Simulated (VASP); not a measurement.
# MoWSeS3 (an interface model) in VASP: single point with PBEsol+D4

Aim: the single point of MoWSeS3 (an interface model) with PBEsol+D4.

All numbers are computed with VASP 6.6.1; they aren't measurements. Logs are shortened: lines on timing, memory, paths and dates and some standing lists are left out, and cuts for length are marked.

## Step 1: The cell of the first run

The cell holds layers of an interface, 6 atoms: a = 3.158 Å, b = 3.158 Å, c = 24.540 Å, α = 90.00°, β = 90.00°, γ = 120.00°.

## Step 2: Single point, PBEsol+D4

The input, INCAR:

```
SYSTEM = MoWSeS3
  PREC = Accurate
  ENCUT = 400
  EDIFF = 1E-6
  ISMEAR = 0
  SIGMA = 0.04
  LREAL = .FALSE.
  LASPH = .TRUE.
  NELM = 120
  ALGO = Normal
  ISIF = 2
  LWAVE = .FALSE.
  LCHARG = .FALSE.
  LDIPOL = .TRUE.
  IDIPOL = 3
  DIPOL = 0.5 0.5 0.500
  GGA = PS
  IVDW = 13
  NBANDS = 35
  GGA_COMPAT = .FALSE.
  NELMDL = -8
```

The input, KPOINTS:

```
regular mesh
0
G
  12 12 1
  0 0 0
```

The input, POSCAR:

```
MoWSeS3
1.0
    3.1580815252      0.0000000000      0.0000000000
   -1.5790407626      2.7349788280      0.0000000000
    0.0000000000      0.0000000000     24.5400000000
S W Se Mo
3 1 1 1
Direct
    0.6666666667      0.3333333333      0.3113646003
    0.6666666667      0.3333333333      0.4385407159
    0.3333333333      0.6666666667      0.6897977535
    0.3333333333      0.6666666667      0.3749276336
    0.3333333333      0.6666666667      0.5573926228
    0.6666666667      0.3333333333      0.6271616779
```

Potentials or basis: VASP PAW PBE potentials, release 64 (S, W_sv, Se, Mo_sv).

Run with:

```console
$ cat potpaw_PBE.64/S/POTCAR potpaw_PBE.64/W_sv/POTCAR potpaw_PBE.64/Se/POTCAR potpaw_PBE.64/Mo_sv/POTCAR > POTCAR
$ mpirun -np 1 vasp_std > vasp.out
```

OUTCAR:

```text
SYSTEM = MoWSeS3
   PREC = Accurate
   ENCUT = 400
   EDIFF = 1E-6
   ISMEAR = 0
   LREAL = .FALSE.
   LASPH = .TRUE.
   NELM = 120
   ISIF = 2
   GGA = PS
   IVDW = 13
   NELMDL = -8

 ion  position               nearest neighbor table
   1  0.667  0.333  0.311-   4 2.40   4 2.40   4 2.40
   2  0.667  0.333  0.439-   4 2.40   4 2.40   4 2.40
   3  0.333  0.667  0.690-   6 2.38   6 2.38   6 2.38
   4  0.333  0.667  0.375-   1 2.40   1 2.40   1 2.40   2 2.40   2 2.40   2 2.40
   5  0.333  0.667  0.557-   6 2.50   6 2.50   6 2.50
   6  0.667  0.333  0.627-   3 2.38   3 2.38   3 2.38   5 2.50   5 2.50   5 2.50

  LATTYP: Found a hexagonal cell.
 ALAT       =     3.1580815252
 C/A-ratio  =     7.7705403753

  Lattice vectors:

 A1 = (   3.1580815252,   0.0000000000,   0.0000000000)
 A2 = (  -1.5790407626,   2.7349788280,   0.0000000000)
 A3 = (   0.0000000000,   0.0000000000,  24.5400000000)

Analysis of symmetry for initial positions (statically):
=====================================================================
 Subroutine PRICEL returns:
 Original cell was already a primitive cell.

 Routine SETGRP: Setting up the symmetry group for a
 hexagonal supercell.

 Subroutine GETGRP returns: Found  6 space group operations
 (whereof  6 operations were pure point group operations)
 out of a pool of 24 trial point group operations.

The static configuration has the point symmetry C_3v.

Analysis of symmetry for dynamics (positions and initial velocities):
=====================================================================
 Subroutine PRICEL returns:
 Original cell was already a primitive cell.

 Routine SETGRP: Setting up the symmetry group for a
 hexagonal supercell.

 Subroutine GETGRP returns: Found  6 space group operations
 (whereof  6 operations were pure point group operations)
 out of a pool of 24 trial point group operations.

The dynamic configuration has the point symmetry C_3v.

 Subroutine INISYM returns: Found  6 space group operations
 (whereof  6 operations are pure point group operations),
 and found     1 'primitive' translations

----------------------------------------------------------------------------------------

                                     Primitive cell

  volume of cell :     211.9590

  direct lattice vectors                    reciprocal lattice vectors
     3.158081525  0.000000000  0.000000000     0.316647937  0.182816772  0.000000000
    -1.579040763  2.734978828  0.000000000     0.000000000  0.365633543  0.000000000
     0.000000000  0.000000000 24.540000000     0.000000000  0.000000000  0.040749796

  length of vectors
     3.158081525  3.158081525 24.540000000     0.365633543  0.365633543  0.040749796

  position of ions in fractional coordinates (direct lattice)
     0.666666667  0.333333333  0.311364600
     0.666666667  0.333333333  0.438540716
     0.333333333  0.666666667  0.689797754
     0.333333333  0.666666667  0.374927634
     0.333333333  0.666666667  0.557392623
     0.666666667  0.333333333  0.627161678

  ion indices of the primitive-cell ions
   primitive index   ion index
                 1           1
                 2           2
                 3           3
                 4           4
                 5           5
                 6           6

----------------------------------------------------------------------------------------

 KPOINTS: regular mesh

Automatic generation of k-mesh.
 Grid dimensions read from file:
 generate k-points for:   12   12    1

 Generating k-lattice:

  Cartesian coordinates                     Fractional coordinates (reciprocal lattice)
     0.026387328  0.015234731  0.000000000     0.083333333  0.000000000  0.000000000
     0.000000000  0.030469462  0.000000000     0.000000000  0.083333333  0.000000000
     0.000000000  0.000000000  0.040749796     0.000000000  0.000000000  1.000000000

  Length of vectors
     0.030469462  0.030469462  0.040749796

  Shift w.r.t. Gamma in fractional coordinates (k-lattice)
     0.000000000  0.000000000  0.000000000

 Subroutine IBZKPT returns following result:
 ===========================================

 Found     19 irreducible k-points:

 Following reciprocal coordinates:
            Coordinates               Weight
  0.000000  0.000000  0.000000      1.000000
  0.083333  0.000000  0.000000      6.000000
  0.166667 -0.000000  0.000000      6.000000
  0.250000  0.000000  0.000000      6.000000
  0.333333 -0.000000  0.000000      6.000000
  0.416667 -0.000000  0.000000      6.000000
[... 11 lines left out ...]
  0.333333  0.250000  0.000000     12.000000
  0.333333  0.333333  0.000000      2.000000
   k-points           NKPTS =     19   k-points in BZ     NKDIM =     19   number of bands    NBANDS=     35
   number of dos      NEDOS =    301   number of ions     NIONS =      6
   total plane-waves  NPLWV =  92160
   dimension x,y,z NGX =    24 NGY =   24 NGZ =  160
   dimension x,y,z NGXF=    48 NGYF=   48 NGZF=  320
   ions per type =               3   1   1   1
   NGX,Y,Z   is equivalent  to a cutoff of  12.63, 12.63, 10.84 a.u.
   NGXF,Y,Z  is equivalent  to a cutoff of  25.27, 25.27, 21.68 a.u.
 SYSTEM =  MoWSeS3
   PREC   = accura    normal or accurate (medium, high low for compatibility)
   ISTART =      0    job   : 0-new  1-cont  2-samecut
   ICHARG =      2    charge: 1-file 2-atom 10-const
   ISPIN  =      1    spin polarized calculation?
   LNONCOLLINEAR =      F non collinear calculations
   LSORBIT =      F    spin-orbit coupling
   LASPH  =      T    aspherical Exc in radial PAW
   ENCUT  =  400.0 eV  29.40 Ry    5.42 a.u.   5.15  5.15 40.02*2*pi/ulx,y,z
   NELM   =    120;   NELMIN=  2; NELMDL= -8     # of ELM steps
   EDIFF  = 0.1E-05   stopping-criterion for ELM
   LREAL  =      F    real-space projection
[... 7 lines left out ...]
   TEBEG  =    0.0;   TEEND  =   0.0 temperature during run
   PSTRESS=    0.0 pullay stress
   NELECT =      52.0000    total number of electrons
   NUPDOWN=      -1.0000    fix difference up-down
   EMIN   =  10.00;   EMAX   =-10.00  energy-range for DOS
   EFERMI =   0.00;   METHOD = LEGACY
   ISMEAR =     0;   SIGMA  =   0.04  broadening in eV -4-tet -1-fermi 0-gaus
   EFERMI_NEDOS =   21; number of points for ismear=-14 and -15
   IALGO  =     38    algorithm
   IMIX   =      4    mixing-type and parameters
     AMIX     =   0.40;   BMIX     =  1.00
     AMIX_MAG =   1.60;   BMIX_MAG =  1.00
  volume/ion in A,a.u.               =      35.33       238.39
  Fermi-wavevector in a.u.,A,eV,Ry     =   1.024846  1.936678 14.290329  1.050310
  Thomas-Fermi vector in A             =   2.158655
   LORBIT       =      0    0 simple, 1 ext, 2 COOP (PROOUT), +10 PAW based schemes
   GGA     = PS    functional components
   LHFCALC =     F    Hartree Fock is set to
   AEXX    =    0.0000 exact exchange contribution
   IVDW    =    13    specifies the selected vdW correction
   LEPSILON=     F    determine dielectric tensor
   LRPA    =     F    only Hartree local field effects (RPA)
 non-spin polarized calculation
 Gauss-broadening in eV      SIGMA  =   0.04
  energy-cutoff  :      400.00
  volume of cell :      211.96
 maximum number of plane-waves:      3871
 NGX is ok and might be reduce to    24
   NGX = 11   NGY = 11   NGZ = 81

 number of electron      51.9999997 magnetization

 dipolmoment           0.000000      0.000000      0.031009 electrons x Angstroem

 Free energy of the ion-electron system (eV)
  ---------------------------------------------------
  ext. energy  EPLUGINS =         0.00000000
  ---------------------------------------------------
  free energy    TOTEN  =       -47.72290813 eV

  energy without entropy =      -47.72290813  energy(sigma->0) =      -47.72290813

 E-fermi :   1.3157     XC(G=0):  -6.0125

 val. band max:        0.9138484521   @ k =   0.0000   0.0000   0.0000
 cond. band min:       2.1677582904   @ k =   0.1667   0.1667   0.0000
 fundamental gap:      1.2539098383
 Fermi energy:         1.3157021163

 k-point     1 :       0.0000    0.0000    0.0000
  band No.  band energies     occupation
      1     -73.5465      2.00000
      2     -59.8465      2.00000
      3     -37.8155      2.00000
      4     -37.6370      2.00000
      5     -37.6370      2.00000
      6     -34.0965      2.00000
[... 27 lines left out ...]
     34       4.2019      0.00000
     35       5.5706      0.00000

 k-point     2 :       0.0833    0.0000    0.0000
  band No.  band energies     occupation
      1     -73.5452      2.00000
      2     -59.8436      2.00000
      3     -37.8109      2.00000
      4     -37.6622      2.00000
      5     -37.6429      2.00000
      6     -34.0909      2.00000
[... 27 lines left out ...]
     34       4.1448      0.00000
     35       5.8493      0.00000

 k-point     3 :       0.1667   -0.0000    0.0000
  band No.  band energies     occupation
      1     -73.5417      2.00000
      2     -59.8359      2.00000
      3     -37.7985      2.00000
      4     -37.7304      2.00000
      5     -37.6587      2.00000
      6     -34.0753      2.00000
[... 27 lines left out ...]
     34       4.4456      0.00000
     35       6.3051      0.00000
[... 533 lines left out ...]
 k-point    18 :       0.3333    0.2500    0.0000
  band No.  band energies     occupation
      1     -73.5258      2.00000
      2     -59.8001      2.00000
      3     -37.9393      2.00000
      4     -37.8295      2.00000
      5     -37.7409      2.00000
      6     -34.1383      2.00000
[... 27 lines left out ...]
     34       5.9006      0.00000
     35       6.9262      0.00000

 k-point    19 :       0.3333    0.3333    0.0000
  band No.  band energies     occupation
      1     -73.5252      2.00000
      2     -59.7987      2.00000
      3     -37.9105      2.00000
      4     -37.8736      2.00000
      5     -37.7386      2.00000
      6     -34.1072      2.00000
[... 27 lines left out ...]
     34       6.0266      0.00000
     35       7.2097      0.00000

------------------------ aborting loop because EDIFF is reached ----------------------------------------

 vacuum level on the upper side and lower side of the slab       (xc-potential included)         0.182        -0.475

  DFT-D4 for vdW energy calculation

  Edisp (eV):   -1.33954

  FORCE on cell =-STRESS in cart. coord.  units (eV):
  Direction    XX          YY          ZZ          XY          YZ          ZX
  --------------------------------------------------------------------------------------
  -------------------------------------------------------------------------------------
  Total      -0.19512    -0.19512     0.01687     0.00000     0.00000    -0.00000
  in kB      -1.47489    -1.47489     0.12751     0.00000     0.00000    -0.00000
  external pressure =       -0.94 kB  Pullay stress =        0.00 kB

 VOLUME and BASIS-vectors are now :
 -----------------------------------------------------------------------------
  energy-cutoff  :      400.00
  volume of cell :      211.96
      direct lattice vectors                 reciprocal lattice vectors
     3.158081525  0.000000000  0.000000000     0.316647937  0.182816772  0.000000000
    -1.579040763  2.734978828  0.000000000     0.000000000  0.365633543  0.000000000
     0.000000000  0.000000000 24.540000000     0.000000000  0.000000000  0.040749796

 POSITION                                       TOTAL-FORCE (eV/Angst)
 -----------------------------------------------------------------------------------
      1.57904      0.91166      7.64089        -0.000000     -0.000000     -0.018283
      1.57904      0.91166     10.76179         0.000000      0.000000      0.016081
     -0.00000      1.82332     16.92764         0.000000     -0.000000      0.002465
     -0.00000      1.82332      9.20072        -0.000000     -0.000000     -0.002722
     -0.00000      1.82332     13.67841         0.000000      0.000000     -0.046135
      1.57904      0.91166     15.39055         0.000000      0.000000      0.048594
 -----------------------------------------------------------------------------------
    total drift:                               -0.000000      0.000000      0.000003

  FREE ENERGIE OF THE ION-ELECTRON SYSTEM (eV)
  ---------------------------------------------------
  free  energy   TOTEN  =       -49.0624447575 eV

  energy  without entropy=      -49.0624447575  energy(sigma->0) =      -49.06244476

 vacuum level on the upper side and lower side of the slab         6.677         5.991
```

Wall time 2.9 min (1 thread of Intel Xeon (Emerald Rapids), shared host); peak memory 0.35 GiB.

What came out:

```
Free energy                : -49.0624 eV
Largest force              : 0.049 eV/Å
Band gap on the k mesh     : 1.25 eV (least direct gap 1.47 eV)
Dispersion energy per atom : -0.223 eV
```

Forces in eV/Å, atoms in the order of the input:
```
S    0.000  0.000 -0.018
S    0.000  0.000  0.016
S    0.000  0.000  0.002
W    0.000  0.000 -0.003
Se   0.000  0.000 -0.046
Mo   0.000  0.000  0.049
```

Levels at points of the mesh, in eV from the valence-band top:
| k point | band 22 | band 23 | band 24 | band 25 | band 26 | band 27 | band 28 | band 29 | band 30 | band 31 |
| --- | --- | --- | --- | --- | --- | --- | --- | --- | --- | --- |
| (0.00, 0.00, 0.00) | -1.72 | -1.20 | -1.20 | -0.58 | 0.00 | 2.39 | 2.39 | 2.58 | 2.58 | 2.92 |
| (0.50, 0.00, 0.00) | -2.23 | -1.80 | -1.52 | -0.85 | -0.70 | 2.26 | 2.40 | 2.57 | 2.88 | 3.32 |

Caveat: the PAW data sets were made with another functional, which shifts forces and pressure a little; spin-orbit coupling is left out, which moves the levels of the heavy elements.
